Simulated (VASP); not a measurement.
# ZrB2 (P6/mmm) in VASP: settings compared

ZrB2 is run at these levels: r2SCAN, r2SCAN+rVV10; tasks: relaxation of shape and atoms at fixed volume.

All numbers are computed with VASP 6.6.1; they aren't measurements. Logs are shortened: lines on timing, memory, paths and dates and some standing lists are left out, and cuts for length are marked.

## (1) The cell of the first run

The structure is hexagonal, space group P6/mmm (No. 191). Conventional cell: a = 3.190 Å, b = 3.190 Å, c = 3.570 Å, α = 90.00°, β = 90.00°, γ = 120.00°. Zr (site symmetry 6/mmm) has 12 B at 2.56 Å and 6 Zr at 3.19 Å within 3.4 Å. Within 2.4 Å of B (site symmetry -6m2) lie 3 B at 1.84 Å.

## (2) Relaxation of shape and atoms at fixed volume, r2SCAN (10.49 Å³/atom)

Input file POSCAR:

```
ZrB2
1.0
    3.1902013742      0.0000000000      0.0000000000
   -1.5951006871      2.7627954332      0.0000000000
    0.0000000000      0.0000000000      3.5697020202
Zr B
1 2
Direct
    0.0000000000      0.0000000000      0.0000000000
    0.3333333333      0.6666666667      0.5000000000
    0.6666666667      0.3333333333      0.5000000000
```

Input file INCAR.step1:

```
SYSTEM = ZrB2
PREC     = Accurate       ! precision mode
ENCUT    = 600            ! plane-wave cutoff, eV
ISMEAR   = 0              ! smearing method
SIGMA    = 0.05           ! smearing width, eV
LREAL    = .FALSE.        ! projectors in reciprocal space
LASPH    = .TRUE.         ! aspherical terms in the spheres
NELM     = 80             ! most SCF steps
GGA      = PE             ! functional
ALGO     = Normal         ! electronic algorithm
EDIFF    = 1E-4           ! SCF threshold, eV
LWAVE    = .TRUE.         ! write WAVECAR
LCHARG   = .FALSE.        ! write CHGCAR
```

Input file INCAR.step2:

```
SYSTEM = ZrB2
PREC     = Accurate       ! precision mode
ENCUT    = 600            ! plane-wave cutoff, eV
EDIFF    = 1E-6           ! SCF threshold, eV
ISMEAR   = 0              ! smearing method
SIGMA    = 0.05           ! smearing width, eV
LREAL    = .FALSE.        ! projectors in reciprocal space
LASPH    = .TRUE.         ! aspherical terms in the spheres
NELM     = 80             ! most SCF steps
ALGO     = Normal         ! electronic algorithm
ISIF     = 4              ! what is computed and relaxed
LWAVE    = .FALSE.        ! write WAVECAR
LCHARG   = .FALSE.        ! write CHGCAR
METAGGA  = R2SCAN         ! meta-GGA
LMIXTAU  = .TRUE.       
IBRION   = 2              ! ionic algorithm
NSW      = 60             ! ionic steps
EDIFFG   = -0.01          ! ionic threshold
ISTART   = 1
```

Input file KPOINTS:

```
regular mesh
0
G
  8 8 8
  0 0 0
```

Potentials or basis: VASP PAW PBE potentials, release 64 (Zr_sv, B).

Launch:

```bash
> cat potpaw_PBE.64/Zr_sv/POTCAR potpaw_PBE.64/B/POTCAR > POTCAR
> cp INCAR.step1 INCAR
> mpirun -np 1 vasp_std > vasp.out
> cp INCAR.step2 INCAR
> mpirun -np 1 vasp_std > vasp.out
```

OUTCAR:

```text
SYSTEM = ZrB2
   PREC = Accurate
   ENCUT = 600
   EDIFF = 1E-6
   ISMEAR = 0
   LREAL = .FALSE.
   LASPH = .TRUE.
   NELM = 80
   ISIF = 4
   METAGGA = R2SCAN
   IBRION = 2
   NSW = 60
   EDIFFG = -0.01
   ISTART = 1

 ion  position               nearest neighbor table
   1  0.000  0.000  0.000-   2 2.56   3 2.56   2 2.56   3 2.56   2 2.56   2 2.56   3 2.56   3 2.56
                             3 2.56   3 2.56   2 2.56   2 2.56
   2  0.333  0.667  0.500-   3 1.84   3 1.84   3 1.84   1 2.56   1 2.56   1 2.56   1 2.56   1 2.56
                             1 2.56
   3  0.667  0.333  0.500-   2 1.84   2 1.84   2 1.84   1 2.56   1 2.56   1 2.56   1 2.56   1 2.56
                             1 2.56

  LATTYP: Found a hexagonal cell.
 ALAT       =     3.1902013742
 C/A-ratio  =     1.1189582103

  Lattice vectors:

 A1 = (   3.1902013742,   0.0000000000,   0.0000000000)
 A2 = (  -1.5951006871,   2.7627954332,   0.0000000000)
 A3 = (   0.0000000000,   0.0000000000,   3.5697020202)

Analysis of symmetry for initial positions (statically):
=====================================================================
 Subroutine PRICEL returns:
 Original cell was already a primitive cell.

 Routine SETGRP: Setting up the symmetry group for a
 hexagonal supercell.

 Subroutine GETGRP returns: Found 24 space group operations
 (whereof 24 operations were pure point group operations)
 out of a pool of 24 trial point group operations.

The static configuration has the point symmetry D_6h.

Analysis of symmetry for dynamics (positions and initial velocities):
=====================================================================
 Subroutine PRICEL returns:
 Original cell was already a primitive cell.

 Routine SETGRP: Setting up the symmetry group for a
 hexagonal supercell.

 Subroutine GETGRP returns: Found 24 space group operations
 (whereof 24 operations were pure point group operations)
 out of a pool of 24 trial point group operations.

The dynamic configuration has the point symmetry D_6h.

 Subroutine INISYM returns: Found 24 space group operations
 (whereof 24 operations are pure point group operations),
 and found     1 'primitive' translations

----------------------------------------------------------------------------------------

                                     Primitive cell

  volume of cell :      31.4629

  direct lattice vectors                    reciprocal lattice vectors
     3.190201374  0.000000000  0.000000000     0.313459836  0.180976121  0.000000000
    -1.595100687  2.762795433  0.000000000     0.000000000  0.361952242  0.000000000
     0.000000000  0.000000000  3.569702020     0.000000000  0.000000000  0.280135427

  length of vectors
     3.190201374  3.190201374  3.569702020     0.361952242  0.361952242  0.280135427

  position of ions in fractional coordinates (direct lattice)
     0.000000000  0.000000000  0.000000000
     0.333333333  0.666666667  0.500000000
     0.666666667  0.333333333  0.500000000

  ion indices of the primitive-cell ions
   primitive index   ion index
                 1           1
                 2           2
                 3           3

----------------------------------------------------------------------------------------

 KPOINTS: regular mesh

Automatic generation of k-mesh.
 Grid dimensions read from file:
 generate k-points for:    8    8    8

 Generating k-lattice:

  Cartesian coordinates                     Fractional coordinates (reciprocal lattice)
     0.039182480  0.022622015  0.000000000     0.125000000  0.000000000  0.000000000
[... 72 lines left out ...]
   EMIN   =  10.00;   EMAX   =-10.00  energy-range for DOS
   EFERMI =   0.00;   METHOD = LEGACY
   ISMEAR =     0;   SIGMA  =   0.05  broadening in eV -4-tet -1-fermi 0-gaus
   EFERMI_NEDOS =   21; number of points for ismear=-14 and -15
   IALGO  =     38    algorithm
   IMIX   =      4    mixing-type and parameters
     AMIX     =   0.40;   BMIX     =  1.00
     AMIX_MAG =   1.60;   BMIX_MAG =  1.00
  volume/ion in A,a.u.               =      10.49        70.77
  Fermi-wavevector in a.u.,A,eV,Ry     =   1.359042  2.568216 25.129878  1.846994
  Thomas-Fermi vector in A             =   2.485823
   LORBIT       =      0    0 simple, 1 ext, 2 COOP (PROOUT), +10 PAW based schemes
   METAGGA = R2SCAN    functional components
   LHFCALC =     F    Hartree Fock is set to
   AEXX    =    0.0000 exact exchange contribution
   IVDW    =     0    specifies the selected vdW correction
   LEPSILON=     F    determine dielectric tensor
   LRPA    =     F    only Hartree local field effects (RPA)
 conjugate gradient relaxation of ions
 non-spin polarized calculation
 Gauss-broadening in eV      SIGMA  =   0.05
  energy-cutoff  :      600.00
  volume of cell :       31.46
 maximum number of plane-waves:      1064
 NGX is ok and might be reduce to    28
   NGX = 13   NGY = 13   NGZ = 15

--------------------------------------- Ionic step        1  -------------------------------------------

 number of electron      18.0000000 magnetization

 Free energy of the ion-electron system (eV)
  ---------------------------------------------------
  ext. energy  EPLUGINS =         0.00000000
  ---------------------------------------------------
  free energy    TOTEN  =       -40.62574512 eV

  energy without entropy =      -40.62508830  energy(sigma->0) =      -40.62541671

------------------------ aborting loop because EDIFF is reached ----------------------------------------

  FORCE on cell =-STRESS in cart. coord.  units (eV):
  Direction    XX          YY          ZZ          XY          YZ          ZX
  --------------------------------------------------------------------------------------
  -------------------------------------------------------------------------------------
  Total       -0.9158049     -0.9158049     -0.8535818      0.0000000      0.0000000      0.0000000
  in kB      -46.6352987    -46.6352987    -43.4667253      0.0000000      0.0000000      0.0000000
  external PRESSURE =     -45.5791075 kB  Pullay stress =       0.0000000 kB

 VOLUME and BASIS-vectors are now :
 -----------------------------------------------------------------------------
  energy-cutoff  :      600.00
  volume of cell :       31.46
      direct lattice vectors                 reciprocal lattice vectors
     3.190201374  0.000000000  0.000000000     0.313459836  0.180976121  0.000000000
    -1.595100687  2.762795433  0.000000000     0.000000000  0.361952242  0.000000000
     0.000000000  0.000000000  3.569702020     0.000000000  0.000000000  0.280135427

 POSITION                                       TOTAL-FORCE (eV/Angst)
 -----------------------------------------------------------------------------------
      0.00000      0.00000      0.00000        -0.000000      0.000000      0.000000
     -0.00000      1.84186      1.78485        -0.000000      0.000000      0.000000
      1.59510      0.92093      1.78485         0.000000      0.000000     -0.000000
 -----------------------------------------------------------------------------------
    total drift:                               -0.000000      0.000000      0.000000

  FREE ENERGIE OF THE ION-ELECTRON SYSTEM (eV)
  ---------------------------------------------------
  free  energy   TOTEN  =       -40.6257451200 eV

  energy  without entropy=      -40.6250883022  energy(sigma->0) =      -40.62541671

--------------------------------------- Ionic step        2  -------------------------------------------

 number of electron      18.0000000 magnetization

 Free energy of the ion-electron system (eV)
  ---------------------------------------------------
  ext. energy  EPLUGINS =         0.00000000
  ---------------------------------------------------
  free energy    TOTEN  =       -40.62576287 eV

  energy without entropy =      -40.62510228  energy(sigma->0) =      -40.62543257

 E-fermi :  10.3593     XC(G=0): -13.2527

 val. band max:       10.2595299165   @ k =   0.1250   0.0000   0.3750
 cond. band min:      10.3665804182   @ k =   0.1250   0.1250   0.2500
 fundamental gap:      0.1070505017
 Fermi energy:        10.3593422869

 k-point     1 :       0.0000    0.0000    0.0000
  band No.  band energies     occupation
      1     -40.0946      2.00000
      2     -17.5857      2.00000
      3     -17.0261      2.00000
      4     -17.0261      2.00000
      5      -3.1435      2.00000
      6       7.6862      2.00000
      7       7.6862      2.00000
      8       7.7309      2.00000
      9       7.7557      2.00000
     10      13.9026      0.00000
     11      13.9026      0.00000
     12      14.6695      0.00000
     13      14.6695      0.00000
[... 354 lines left out ...]
  band No.  band energies     occupation
      1     -39.9884      2.00000
      2     -17.7941      2.00000
      3     -17.5795      2.00000
      4     -17.1870      2.00000
      5      -0.4194      2.00000
      6       2.8843      2.00000
      7       6.4731      2.00000
      8       6.7414      2.00000
      9       7.8210      2.00000
     10      12.0748      0.00000
     11      13.8763      0.00000
     12      15.5308      0.00000
     13      15.6189      0.00000

 [... further k-points ...]

------------------------ aborting loop because EDIFF is reached ----------------------------------------

  FORCE on cell =-STRESS in cart. coord.  units (eV):
  Direction    XX          YY          ZZ          XY          YZ          ZX
  --------------------------------------------------------------------------------------
  -------------------------------------------------------------------------------------
  Total       -0.8915578     -0.8915578     -0.8933925      0.0000000      0.0000000     -0.0000000
  in kB      -45.4005697    -45.4005697    -45.4939990      0.0000000      0.0000000     -0.0000000
  external PRESSURE =     -45.4317128 kB  Pullay stress =       0.0000000 kB

 VOLUME and BASIS-vectors are now :
 -----------------------------------------------------------------------------
  energy-cutoff  :      600.00
  volume of cell :       31.46
      direct lattice vectors                 reciprocal lattice vectors
     3.189137687  0.000000000  0.000000000     0.313564386  0.181036483  0.000000000
    -1.594568843  2.761874253  0.000000000     0.000000000  0.362072965  0.000000000
     0.000000000  0.000000000  3.572083654     0.000000000 -0.000000000  0.279948651

 POSITION                                       TOTAL-FORCE (eV/Angst)
 -----------------------------------------------------------------------------------
      3.18914      0.00000      0.00000        -0.000000      0.000000     -0.000000
     -0.00000      1.84125      1.78604        -0.000000      0.000000     -0.000000
      1.59457      0.92062      1.78604         0.000000     -0.000000      0.000000
 -----------------------------------------------------------------------------------
    total drift:                               -0.000000      0.000000     -0.000000

  FREE ENERGIE OF THE ION-ELECTRON SYSTEM (eV)
  ---------------------------------------------------
  free  energy   TOTEN  =       -40.6257628718 eV

  energy  without entropy=      -40.6251022761  energy(sigma->0) =      -40.62543257

 reached required accuracy - stopping structural energy minimisation
```

Run time: 1.7 min. Hardware: 1 thread of AMD EPYC 9R45 (Zen 5), shared host; peak memory 0.15 GiB.

Results:

* Free energy: -40.6258 eV
* Energy gained by relaxing: 0.0 meV/atom
* Ionic steps: 2
* Pressure after relaxing: -4.5 GPa
* Band gap on the k mesh: zero (bands 9 and 10 overlap by 0.67 eV)

Final structure:
```cif
data_structure
_symmetry_space_group_name_H-M 'P 1'
_symmetry_Int_Tables_number 1
_cell_length_a 3.1891
_cell_length_b 3.1891
_cell_length_c 3.5721
_cell_angle_alpha 90.000
_cell_angle_beta 90.000
_cell_angle_gamma 120.000
_cell_volume 31.46
loop_
_atom_site_label
_atom_site_type_symbol
_atom_site_fract_x
_atom_site_fract_y
_atom_site_fract_z
_atom_site_occupancy
Zr1 Zr 0.00000 0.00000 0.00000 1
B1 B 0.33333 0.66667 0.50000 1
B2 B 0.66667 0.33333 0.50000 1
```

Levels at points of the mesh, in eV from the Fermi level:
```
           k point  band 6  band 7  band 8  band 9  band 10  band 11  band 12  band 13
(0.00, 0.00, 0.00)   -2.67   -2.67   -2.63   -2.60     3.54     3.54     4.31     4.31
(0.50, 0.00, 0.00)   -9.19   -4.06   -3.24   -2.69     2.26     2.41     5.07     5.12
(0.00, 0.00, 0.50)   -7.33   -1.00   -1.00    0.43     0.43     0.87     0.87     1.88
(0.50, 0.00, 0.50)   -7.51   -4.76   -4.27   -2.28     3.83     4.14     5.42     6.27
```

Caveat: the PAW data sets were made with another functional, which shifts forces and pressure a little.

## (3) Relaxation of shape and atoms at fixed volume, r2SCAN+rVV10 (10.65 Å³/atom)

This run uses another cell than the first one, of 10.65 Å³/atom.

Input file POSCAR:

```
ZrB2
1.0
    3.2067247999      0.0000000000      0.0000000000
   -1.6033623999      2.7771051396      0.0000000000
    0.0000000000      0.0000000000      3.5880343415
Zr B
1 2
Direct
    0.0000000000      0.0000000000      0.0000000000
    0.3333333333      0.6666666667      0.5000000000
    0.6666666667      0.3333333333      0.5000000000
```

Input file INCAR.step1:

```
SYSTEM = ZrB2
PREC = Accurate
ENCUT = 600
ISMEAR = 0
SIGMA = 0.05
LREAL = .FALSE.
LASPH = .TRUE.
NELM = 80
GGA = PE
ALGO = Normal
EDIFF = 1E-4
LWAVE = .TRUE.
LCHARG = .FALSE.
```

Input file INCAR.step2:

```
SYSTEM = ZrB2
PREC = Accurate
ENCUT = 600
EDIFF = 1E-6
ISMEAR = 0
SIGMA = 0.05
LREAL = .FALSE.
LASPH = .TRUE.
NELM = 80
ALGO = Normal
ISIF = 4
LWAVE = .FALSE.
LCHARG = .FALSE.
METAGGA = R2SCAN
LMIXTAU = .TRUE.
LUSE_VDW = .TRUE.
IVDW_NL = 2
BPARAM = 11.95
CPARAM = 0.0093
IBRION = 2
NSW = 60
EDIFFG = -0.01
ISTART = 1
```

Input file KPOINTS:

```
Automatic mesh
0
G
  8 8 8
  0 0 0
```

Potentials or basis: VASP PAW PBE potentials, release 64 (Zr_sv, B).

Launch:

```bash
> cat potpaw_PBE.64/Zr_sv/POTCAR potpaw_PBE.64/B/POTCAR > POTCAR
> cp INCAR.step1 INCAR
> mpirun -np 1 vasp_std > vasp.out
> cp INCAR.step2 INCAR
> mpirun -np 1 vasp_std > vasp.out
```

Run time: 2.2 min. Hardware: 1 thread of AMD EPYC 9R45 (Zen 5), shared host; peak memory 0.26 GiB.

The run converged. Its results:

```
Free energy               : -40.4030 eV
Energy gained by relaxing : 0.0 meV/atom
Ionic steps               : 2
Pressure after relaxing   : -8.7 GPa
Band gap on the k mesh    : zero (bands 9 and 10 overlap by 0.67 eV)
```

Final structure:
```xyz
3
Lattice="3.2052 0.0000 0.0000 -1.6026 2.7758 0.0000 0.0000 0.0000 3.5915" Properties=species:S:1:pos:R:3 pbc="T T T"
Zr    0.0000    0.0000    0.0000
B     0.0000    1.8505    1.7958
B     1.6026    0.9253    1.7958
```

Levels at points of the mesh, in eV from the Fermi level:
| k point | band 6 | band 7 | band 8 | band 9 | band 10 | band 11 | band 12 | band 13 |
| --- | --- | --- | --- | --- | --- | --- | --- | --- |
| (0.00, 0.00, 0.00) | -2.64 | -2.64 | -2.63 | -2.58 | 3.48 | 3.48 | 4.24 | 4.24 |
| (0.50, 0.00, 0.00) | -9.18 | -4.00 | -3.21 | -2.65 | 2.23 | 2.37 | 4.98 | 5.02 |
| (0.00, 0.00, 0.50) | -7.29 | -0.98 | -0.98 | 0.43 | 0.43 | 0.86 | 0.86 | 1.84 |
| (0.50, 0.00, 0.50) | -7.49 | -4.70 | -4.22 | -2.32 | 3.75 | 4.06 | 5.32 | 6.13 |

Caveat: the PAW data sets were made with another functional, which shifts forces and pressure a little.

[end of part 1 of 2]

The gap in the log of VASP goes by the Fermi energy; the results here count the filled bands.